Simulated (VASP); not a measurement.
# InSe2 (P1) in VASP: further runs

The runs below take InSe2 through single point, with PBE.

All numbers are computed with VASP 6.6.1; they aren't measurements. Logs are shortened: lines on timing, memory, paths and dates and some standing lists are left out, and cuts for length are marked.

## 1. The cell of the first run

The typed cell holds 6 atoms: a = 3.928 Å, b = 3.861 Å, c = 9.694 Å, α = 89.60°, β = 88.79°, γ = 91.52°.

## 2. Single point, PBE

INCAR

```
SYSTEM = InSe2
  ALGO = Normal
  EDIFF = 1E-6
  ENCUT = 520
  GGA = PE
  ISIF = 2
  ISMEAR = 0
  LASPH = .True.
  LCHARG = .False.
  LREAL = .False.
  LWAVE = .False.
  NBANDS = 34
  NELM = 60
  PREC = Accurate
  SIGMA = 0.1
```

KPOINTS

```
k-points
0
Gamma
  4 4 1
  0 0 0
```

POSCAR

```
InSe2
1.0
    3.9270757533     -0.0518420432      0.0414956638
   -0.0518420432      3.8601552368      0.0138576913
    0.1025565645      0.0342492945      9.6935395270
In Se
2 4
Direct
    0.0207369997      0.5039957392      0.7064070105
    0.5041949102      0.0298992359      0.2829245330
   -0.0061395236      0.5209272203      0.3768776956
    0.4822992083      0.0548078754      0.6293459235
   -0.0215138425     -0.0364804405      0.0043115832
    0.4989402611      0.4646776662     -0.0147760375
```

Potentials or basis: VASP PAW PBE potentials, release 64 (In_d, Se).

Launch:

```
cat potpaw_PBE.64/In_d/POTCAR potpaw_PBE.64/Se/POTCAR > POTCAR
mpirun -np 1 vasp_std > vasp.out
```

OUTCAR:

```text
SYSTEM = InSe2
   EDIFF = 1E-6
   ENCUT = 520
   GGA = PE
   ISIF = 2
   ISMEAR = 0
   LASPH = .True.
   LREAL = .False.
   NELM = 60
   PREC = Accurate

 ion  position               nearest neighbor table
   1  0.021  0.504  0.706-   4 2.64   4 2.82   4 2.84   4 3.14   3 3.20   6 3.33   6 3.36   5 3.40

   2  0.504  0.030  0.283-   3 2.83   3 2.90   3 2.93   3 2.94   5 3.26   6 3.33   4 3.36
   3  0.994  0.521  0.377-   2 2.83   2 2.90   2 2.93   2 2.94   1 3.20
   4  0.482  0.055  0.629-   1 2.64   1 2.82   1 2.84   1 3.14   2 3.36
   5  0.978  0.964  0.004-   6 2.67   6 2.74   6 2.78   2 3.26   1 3.40
   6  0.499  0.465  0.985-   5 2.67   5 2.74   5 2.78   1 3.33   2 3.33   1 3.36

  LATTYP: Found a triclinic cell.
 ALAT       =     3.8605282132
 B/A-ratio  =     3.2211323283
 C/A-ratio  =     1.0173833521
 COS(alpha) =     0.0000624505
 COS(beta)  =     0.0265869203
 COS(gamma) =     0.6263410111

  Lattice vectors:

 A1 = (   0.0518420432,  -3.8601552368,  -0.0138576913)
 A2 = (   0.0011275219,  -7.7545597681,  -9.7212549096)
 A3 = (   3.9270757533,  -0.0518420432,   0.0414956638)

Analysis of symmetry for initial positions (statically):
=====================================================================
 Subroutine PRICEL returns:
 Original cell was already a primitive cell.

 Routine SETGRP: Setting up the symmetry group for a
 triclinic supercell.

 Subroutine GETGRP returns: Found  1 space group operations
 (whereof  1 operations were pure point group operations)
 out of a pool of  2 trial point group operations.

The static configuration has the point symmetry C_1 .

Analysis of symmetry for dynamics (positions and initial velocities):
=====================================================================
 Subroutine PRICEL returns:
 Original cell was already a primitive cell.

 Routine SETGRP: Setting up the symmetry group for a
 triclinic supercell.

 Subroutine GETGRP returns: Found  1 space group operations
 (whereof  1 operations were pure point group operations)
 out of a pool of  2 trial point group operations.

The dynamic configuration has the point symmetry C_1 .

 Subroutine INISYM returns: Found  1 space group operations
 (whereof  1 operations are pure point group operations),
 and found     1 'primitive' translations

----------------------------------------------------------------------------------------

                                     Primitive cell

  volume of cell :     146.9011

  direct lattice vectors                    reciprocal lattice vectors
     3.927075753 -0.051842043  0.041495664     0.254716292  0.003430568 -0.002706991
    -0.051842043  3.860155237  0.013857691     0.003430568  0.259106429 -0.000951772
     0.102556565  0.034249294  9.693539527    -0.001095282 -0.000385099  0.103174441

  length of vectors
     3.927637134  3.860528213  9.694142532     0.254753776  0.259130886  0.103180973

  position of ions in fractional coordinates (direct lattice)
     0.020737000  0.503995739  0.706407011
     0.504194910  0.029899236  0.282924533
     0.993860476  0.520927220  0.376877696
     0.482299208  0.054807875  0.629345923
     0.978486158  0.963519560  0.004311583
     0.498940261  0.464677666  0.985223963

  ion indices of the primitive-cell ions
   primitive index   ion index
                 1           1
                 2           2
                 3           3
                 4           4
                 5           5
                 6           6

----------------------------------------------------------------------------------------

 KPOINTS: k-points

Automatic generation of k-mesh.
 Grid dimensions read from file:
 generate k-points for:    4    4    1

 Generating k-lattice:

  Cartesian coordinates                     Fractional coordinates (reciprocal lattice)
     0.063679073  0.000857642 -0.000676748     0.250000000  0.000000000  0.000000000
     0.000857642  0.064776607 -0.000237943    -0.000000000  0.250000000 -0.000000000
    -0.001095282 -0.000385099  0.103174441     0.000000000 -0.000000000  1.000000000

  Length of vectors
     0.063688444  0.064782721  0.103180973

  Shift w.r.t. Gamma in fractional coordinates (k-lattice)
     0.000000000  0.000000000  0.000000000

 Subroutine IBZKPT returns following result:
 ===========================================

 Found     10 irreducible k-points:

 Following reciprocal coordinates:
            Coordinates               Weight
  0.000000  0.000000  0.000000      1.000000
  0.250000 -0.000000  0.000000      2.000000
  0.500000 -0.000000  0.000000      1.000000
 -0.000000  0.250000  0.000000      2.000000
  0.250000  0.250000  0.000000      2.000000
  0.500000  0.250000  0.000000      2.000000
 -0.250000  0.250000  0.000000      2.000000
 -0.000000  0.500000  0.000000      1.000000
  0.250000  0.500000  0.000000      2.000000
  0.500000  0.500000  0.000000      1.000000
   k-points           NKPTS =     10   k-points in BZ     NKDIM =     10   number of bands    NBANDS=     34
   number of dos      NEDOS =    301   number of ions     NIONS =      6
   total plane-waves  NPLWV =  64800
   dimension x,y,z NGX =    30 NGY =   30 NGZ =   72
   dimension x,y,z NGXF=    60 NGYF=   60 NGZF=  144
   ions per type =               2   4
   NGX,Y,Z   is equivalent  to a cutoff of  12.70, 12.92, 12.35 a.u.
   NGXF,Y,Z  is equivalent  to a cutoff of  25.40, 25.84, 24.69 a.u.
 SYSTEM =  InSe2
   PREC   = accura    normal or accurate (medium, high low for compatibility)
   ISTART =      0    job   : 0-new  1-cont  2-samecut
   ICHARG =      2    charge: 1-file 2-atom 10-const
   ISPIN  =      1    spin polarized calculation?
   LNONCOLLINEAR =      F non collinear calculations
   LSORBIT =      F    spin-orbit coupling
   LASPH  =      T    aspherical Exc in radial PAW
   ENCUT  =  520.0 eV  38.22 Ry    6.18 a.u.   7.30  7.18 18.02*2*pi/ulx,y,z
   NELM   =     60;   NELMIN=  2; NELMDL= -5     # of ELM steps
   EDIFF  = 0.1E-05   stopping-criterion for ELM
   LREAL  =      F    real-space projection
   EDIFFG = 0.1E-04   stopping-criterion for IOM
   NSW    =      0    number of steps for IOM
   IBRION =     -1    ionic relax: 0-MD 1-quasi-New 2-CG
   NFREE  =      0    steps in history (QN), initial steepest desc. (CG)
   ISIF   =      2    stress and relaxation
   ISYM   =      2    0-nonsym 1-usesym 2-fastsym
   POTIM  = 0.5000    time-step for ionic-motion
   TEBEG  =    0.0;   TEEND  =   0.0 temperature during run
   PSTRESS=    0.0 pullay stress
   NELECT =      50.0000    total number of electrons
   NUPDOWN=      -1.0000    fix difference up-down
   EMIN   =  10.00;   EMAX   =-10.00  energy-range for DOS
   EFERMI =   0.00;   METHOD = LEGACY
   ISMEAR =     0;   SIGMA  =   0.10  broadening in eV -4-tet -1-fermi 0-gaus
   EFERMI_NEDOS =   21; number of points for ismear=-14 and -15
   IALGO  =     38    algorithm
   IMIX   =      4    mixing-type and parameters
     AMIX     =   0.40;   BMIX     =  1.00
     AMIX_MAG =   1.60;   BMIX_MAG =  1.00
  volume/ion in A,a.u.               =      24.48       165.22
  Fermi-wavevector in a.u.,A,eV,Ry     =   1.143027  2.160008 17.776160  1.306511
  Thomas-Fermi vector in A             =   2.279723
   LORBIT       =      0    0 simple, 1 ext, 2 COOP (PROOUT), +10 PAW based schemes
   GGA     = PE    functional components
   LHFCALC =     F    Hartree Fock is set to
   AEXX    =    0.0000 exact exchange contribution
   IVDW    =     0    specifies the selected vdW correction
   LEPSILON=     F    determine dielectric tensor
   LRPA    =     F    only Hartree local field effects (RPA)
 non-spin polarized calculation
 Gauss-broadening in eV      SIGMA  =   0.10
  energy-cutoff  :      520.00
  volume of cell :      146.90
 maximum number of plane-waves:      3963
 NGX is ok and might be reduce to    30
   NGX = 15   NGY = 15   NGZ = 37

 number of electron      49.9999996 magnetization

 Free energy of the ion-electron system (eV)
  ---------------------------------------------------
  ext. energy  EPLUGINS =         0.00000000
  ---------------------------------------------------
  free energy    TOTEN  =       -20.29527860 eV

  energy without entropy =      -20.27548121  energy(sigma->0) =      -20.28537991

 E-fermi :   4.6005     XC(G=0):  -9.8479

 val. band max:        4.5972713211   @ k =   0.2500   0.5000   0.0000
 cond. band min:       5.0152221375   @ k =   0.0000   0.0000   0.0000
 fundamental gap:      0.4179508164
 Fermi energy:         4.6004601282

 k-point     1 :       0.0000    0.0000    0.0000
  band No.  band energies     occupation
      1     -10.2791      2.00000
      2      -9.6485      2.00000
      3      -9.4773      2.00000
      4      -9.4456      2.00000
      5      -9.4267      2.00000
      6      -9.4100      2.00000
[... 26 lines left out ...]
     33      10.9770      0.00000
     34      11.0543      0.00000

 k-point     2 :       0.2500   -0.0000    0.0000
  band No.  band energies     occupation
      1      -9.8334      2.00000
      2      -9.5998      2.00000
      3      -9.4797      2.00000
      4      -9.4425      2.00000
      5      -9.4322      2.00000
      6      -9.4190      2.00000
[... 26 lines left out ...]
     33      10.7304      0.00000
     34      10.8304      0.00000

 k-point     3 :       0.5000   -0.0000    0.0000
  band No.  band energies     occupation
      1      -9.6002      2.00000
      2      -9.5042      2.00000
      3      -9.4680      2.00000
      4      -9.4267      2.00000
      5      -9.3936      2.00000
      6      -9.3844      2.00000
[... 26 lines left out ...]
     33      10.3214      0.00000
     34      10.4998      0.00000
[... 186 lines left out ...]
 k-point     9 :       0.2500    0.5000    0.0000
  band No.  band energies     occupation
      1      -9.7168      2.00000
      2      -9.4905      2.00000
      3      -9.4791      2.00000
      4      -9.4531      2.00000
      5      -9.4259      2.00000
      6      -9.3665      2.00000
[... 26 lines left out ...]
     33      10.5733      0.00000
     34      10.7937      0.00000

 k-point    10 :       0.5000    0.5000    0.0000
  band No.  band energies     occupation
      1      -9.8276      2.00000
      2      -9.5510      2.00000
      3      -9.4813      2.00000
      4      -9.4717      2.00000
      5      -9.4337      2.00000
      6      -9.3306      2.00000
[... 26 lines left out ...]
     33      11.5802      0.00000
     34      11.7249      0.00000

------------------------ aborting loop because EDIFF is reached ----------------------------------------

  FORCE on cell =-STRESS in cart. coord.  units (eV):
  Direction    XX          YY          ZZ          XY          YZ          ZX
  --------------------------------------------------------------------------------------
  -------------------------------------------------------------------------------------
  Total       -0.5675534      0.9473486     -0.4759621      0.7683232      0.5228258     -0.3061956
  in kB       -6.1900245     10.3322633     -5.1910832      8.3797222      5.7022030     -3.3395240
  external PRESSURE =      -0.3496148 kB  Pullay stress =       0.0000000 kB

 VOLUME and BASIS-vectors are now :
 -----------------------------------------------------------------------------
  energy-cutoff  :      520.00
  volume of cell :      146.90
      direct lattice vectors                 reciprocal lattice vectors
     3.927075753 -0.051842043  0.041495664     0.254716292  0.003430568 -0.002706991
    -0.051842043  3.860155237  0.013857691     0.003430568  0.259106429 -0.000951772
     0.102556565  0.034249294  9.693539527    -0.001095282 -0.000385099  0.103174441

 POSITION                                       TOTAL-FORCE (eV/Angst)
 -----------------------------------------------------------------------------------
      0.12775      1.96862      6.85543        -0.360310      0.460147     -0.163193
      2.00748      0.09897      2.76388        -0.038734      0.072377      0.417648
      3.91461      1.97224      3.70174         0.041202      0.122804     -0.407094
      1.95573      0.20812      6.12136         0.442829     -0.535429     -0.018941
      3.79308      3.66876      0.09575         0.312569      0.021144     -0.172981
      2.03633      1.80161      9.57745        -0.397556     -0.141043      0.344561
 -----------------------------------------------------------------------------------
    total drift:                               -0.000428      0.000108     -0.000318

  FREE ENERGIE OF THE ION-ELECTRON SYSTEM (eV)
  ---------------------------------------------------
  free  energy   TOTEN  =       -20.2952786001 eV

  energy  without entropy=      -20.2754812127  energy(sigma->0) =      -20.28537991
```

Wall time 26 s (1 thread of Intel Xeon 6975P-C (Granite Rapids), shared host); peak memory 0.24 GiB.

Results:

```
Free energy            : -20.2953 eV
Pressure               : 0.0 GPa
Largest force          : 0.695 eV/Å
Band gap on the k mesh : zero (bands 25 and 26 overlap by 1.30 eV)
```

Forces on the atoms (eV/Å):
```
In  -0.360  0.460 -0.163
In  -0.039  0.072  0.418
Se   0.041  0.123 -0.407
Se   0.443 -0.535 -0.019
Se   0.313  0.021 -0.173
Se  -0.398 -0.141  0.345
```

Levels at points of the mesh, in eV from the Fermi level:
```
           k point  band 22  band 23  band 24  band 25  band 26  band 27  band 28  band 29
(0.00, 0.00, 0.00)    -1.37    -1.11    -0.84     0.41     1.35     2.58     3.29     3.78
(0.50, 0.00, 0.00)    -1.19    -0.80    -0.66    -0.51    -0.30     1.71     2.06     3.75
(0.00, 0.50, 0.00)    -1.63    -1.02    -0.91    -0.69    -0.39     1.95     2.12     3.50
(0.50, 0.50, 0.00)    -2.79    -1.29    -1.14    -0.68    -0.44     2.82     3.03     4.05
```

Caveat: the k points lie up to 0.65 Å⁻¹ apart, too coarse for converged energies and pressures of a metal; spin-orbit coupling is left out, which moves the levels of the heavy elements.

## 3. Single point, PBE

INCAR

```
PREC = Accurate
ENCUT = 520
EDIFF = 1E-7
ISMEAR = 0
SIGMA = 0.1
LREAL = F
LASPH = T
NELM = 60
ALGO = Normal
ISIF = 2
LWAVE = F
LCHARG = F
GGA = PE
NBANDS = 34
```

KPOINTS

```
regular mesh
0
Gamma
  4 4 2
```

POSCAR is that of step 2.

Potentials or basis: VASP PAW PBE potentials, release 64 (In_d, Se).

Launch:

```
cat potpaw_PBE.64/In_d/POTCAR potpaw_PBE.64/Se/POTCAR > POTCAR
mpirun -np 1 vasp_std > vasp.out
```

It took 52 s on 1 thread of Intel Xeon 6975P-C (Granite Rapids), shared host; peak memory 0.28 GiB.

It converged, with:

| Item | Value |
| --- | --- |
| Free energy | -20.0781 eV |
| Pressure | 0.5 GPa |
| Largest force | 0.639 eV/Å |
| Band gap on the k mesh | zero (bands 25 and 26 overlap by 1.57 eV) |

Forces on the atoms (eV/Å):
```
In  -0.309  0.464 -0.130
In  -0.038  0.005  0.358
Se   0.102  0.114 -0.543
Se   0.327 -0.537  0.114
Se   0.293  0.016 -0.151
Se  -0.376 -0.062  0.353
```

Stress tensor (GPa, compression positive):
```
-0.34  0.88  0.07
 0.88  1.36  0.23
 0.07  0.23  0.35
```

Levels at points of the mesh, in eV from the Fermi level:
| k point | band 23 | band 24 | band 25 | band 26 | band 27 | band 28 |
| --- | --- | --- | --- | --- | --- | --- |
| (0.00, 0.00, 0.00) | -1.24 | -0.96 | 0.30 | 1.22 | 2.49 | 3.19 |
| (0.50, 0.00, 0.00) | -0.90 | -0.77 | -0.61 | -0.42 | 1.57 | 1.93 |
| (0.00, 0.50, 0.00) | -1.13 | -1.01 | -0.79 | -0.52 | 1.81 | 2.00 |
| (0.50, 0.50, 0.00) | -1.40 | -1.25 | -0.81 | -0.57 | 2.69 | 2.89 |
| (0.00, 0.00, 0.50) | -0.99 | -0.76 | 0.26 | 1.31 | 2.18 | 2.47 |
| (0.50, 0.00, 0.50) | -0.67 | -0.64 | -0.48 | -0.42 | 1.08 | 1.35 |
| (0.00, 0.50, 0.50) | -0.91 | -0.81 | -0.73 | -0.52 | 1.27 | 1.57 |
| (0.50, 0.50, 0.50) | -1.82 | -1.64 | -1.06 | -0.81 | 3.38 | 3.59 |

Caveat: the k points lie up to 0.41 Å⁻¹ apart, too coarse for converged energies and pressures of a metal; spin-orbit coupling is left out, which moves the levels of the heavy elements.

## 4. Single point, PBE

INCAR

```
PREC = Accurate ; ENCUT = 520
EDIFF = 1E-6 ; ISMEAR = 0
SIGMA = 0.1 ; LREAL = False
LASPH = True ; NELM = 80
ALGO = Normal ; ISIF = 2
LWAVE = False ; LCHARG = False
GGA = PE ; NBANDS = 34
```

KPOINTS

```
Automatic mesh
0
Gamma
  6 6 2
```

POSCAR is that of step 3.

Launch:

```
cat potpaw_PBE.64/In_d/POTCAR potpaw_PBE.64/Se/POTCAR > POTCAR
mpirun -np 1 vasp_std > vasp.out
```

It took 92 s on 1 thread of Intel Xeon 6975P-C (Granite Rapids), shared host; peak memory 0.32 GiB.

The run converged. Its results:

- Free energy: -20.1385 eV
- Pressure: 0.0 GPa
- Largest force: 0.697 eV/Å
- Band gap on the k mesh: zero (bands 25 and 26 overlap by 1.58 eV)

Forces in eV/Å, atoms in the order of the input:
```
In  -0.335  0.466  0.075
In  -0.025 -0.008  0.145
Se   0.037  0.122 -0.558
Se   0.379 -0.575  0.108
Se   0.355 -0.061  0.010
Se  -0.411  0.056  0.220
```

Stress tensor (GPa, compression positive):
```
-0.99 -0.88 -0.30
-0.88  0.80  0.29
-0.30  0.29  0.11
```

Levels at points of the mesh, in eV from the Fermi level:
```tsv
k point	band 22	band 23	band 24	band 25	band 26	band 27	band 28	band 29
(0.00, 0.00, 0.00)	-1.80	-1.56	-1.28	0.19	0.94	2.41	3.08	3.48
(0.50, 0.00, 0.00)	-1.39	-1.04	-0.93	-0.87	-0.76	1.32	1.69	3.36
(0.00, 0.50, 0.00)	-1.87	-1.27	-1.15	-1.09	-0.85	1.55	1.77	3.11
(0.50, 0.50, 0.00)	-3.21	-1.58	-1.41	-1.07	-0.85	2.49	2.68	3.65
(0.00, 0.00, 0.50)	-1.50	-1.30	-1.03	0.14	1.02	1.93	2.40	3.08
(0.50, 0.00, 0.50)	-1.34	-0.95	-0.84	-0.76	-0.66	0.82	1.11	3.63
(0.00, 0.50, 0.50)	-1.37	-1.16	-1.08	-0.97	-0.85	1.01	1.32	3.27
(0.50, 0.50, 0.50)	-2.98	-2.00	-1.80	-1.31	-1.06	3.18	3.38	4.34
```

Caveat: spin-orbit coupling is left out, which moves the levels of the heavy elements.

## 5. Single point, PBE (atoms moved at random and the cell strained at random)

INCAR

```
ALGO = Normal ; EDIFF = 1E-6
ENCUT = 520 ; GGA = PE
ISIF = 2 ; ISMEAR = 0
LASPH = T ; LCHARG = T
LELF = T ; LREAL = F
LVHAR = T ; LWAVE = F
NBANDS = 34 ; NELM = 80
PREC = Accurate ; SIGMA = 0.1
```

KPOINTS

```
k-points
0
Gamma
  8 8 4
```

POSCAR is that of step 4.

Launch:

```
cat potpaw_PBE.64/In_d/POTCAR potpaw_PBE.64/Se/POTCAR > POTCAR
mpirun -np 1 vasp_std > vasp.out
```

Run time: 4.9 min. Hardware: 1 thread of Intel Xeon 6975P-C (Granite Rapids), shared host; peak memory 0.62 GiB.

It converged, with:

- Free energy: -20.1507 eV
- Pressure: 0.0 GPa
- Largest force: 0.709 eV/Å
- Band gap on the k mesh: zero (bands 25 and 26 overlap by 1.74 eV)

Forces in eV/Å, atoms in the order of the input:
```
In  -0.341  0.476 -0.056
In  -0.029 -0.006  0.278
Se   0.048  0.114 -0.499
Se   0.390 -0.588  0.063
Se   0.329  0.030  0.002
Se  -0.398 -0.025  0.212
```

Stress tensor (GPa, compression positive):
```
-0.96  0.53 -0.26
 0.53  0.56  0.37
-0.26  0.37  0.25
```

Levels at points of the mesh, in eV from the Fermi level:
```tsv
k point	band 21	band 22	band 23	band 24	band 25	band 26	band 27	band 28	band 29	band 30
(0.00, 0.00, 0.00)	-1.92	-1.67	-1.43	-1.15	0.19	1.05	2.36	3.06	3.51	4.25
(0.50, 0.00, 0.00)	-1.99	-1.42	-1.05	-0.91	-0.80	-0.63	1.41	1.78	3.47	3.51
(0.00, 0.50, 0.00)	-1.98	-1.88	-1.27	-1.15	-0.98	-0.72	1.65	1.85	3.22	3.26
(0.50, 0.50, 0.00)	-3.28	-3.10	-1.54	-1.38	-0.97	-0.74	2.55	2.75	3.75	3.87
(0.00, 0.00, 0.50)	-2.01	-1.37	-1.18	-0.93	0.15	1.14	2.03	2.35	3.06	3.80
(0.50, 0.00, 0.50)	-1.45	-1.36	-0.85	-0.80	-0.64	-0.61	0.92	1.20	3.75	3.83
(0.00, 0.50, 0.50)	-1.52	-1.36	-1.08	-0.98	-0.89	-0.72	1.11	1.41	3.38	3.64
(0.50, 0.50, 0.50)	-3.09	-2.87	-1.96	-1.77	-1.22	-0.97	3.24	3.45	4.31	4.62
```

Caveat: the cell differs from its parent crystal (atoms moved at random and the cell strained at random); spin-orbit coupling is left out, which moves the levels of the heavy elements.

## 6. The runs side by side

```tsv
k mesh	gap on the mesh (eV)	pressure (GPa)	largest force (eV/Å)
4 × 4 × 1	none	0.0	0.70
4 × 4 × 2	none	0.5	0.64
6 × 6 × 2	none	0.0	0.70
8 × 8 × 4	none	0.0	0.71
```

Alike in all rows: task single point; level PBE; potentials or basis VASP PAW PBE potentials, release 64 (In_d, Se); no spin polarisation; cell as given; cutoff (eV) 520; smearing gaussian 0.1 eV.

Caveats: some runs use coarse meshes; spin-orbit coupling is left out, which moves the levels of the heavy elements.

Total energies depend on the potentials used, so only differences within one code and one set of settings carry meaning.
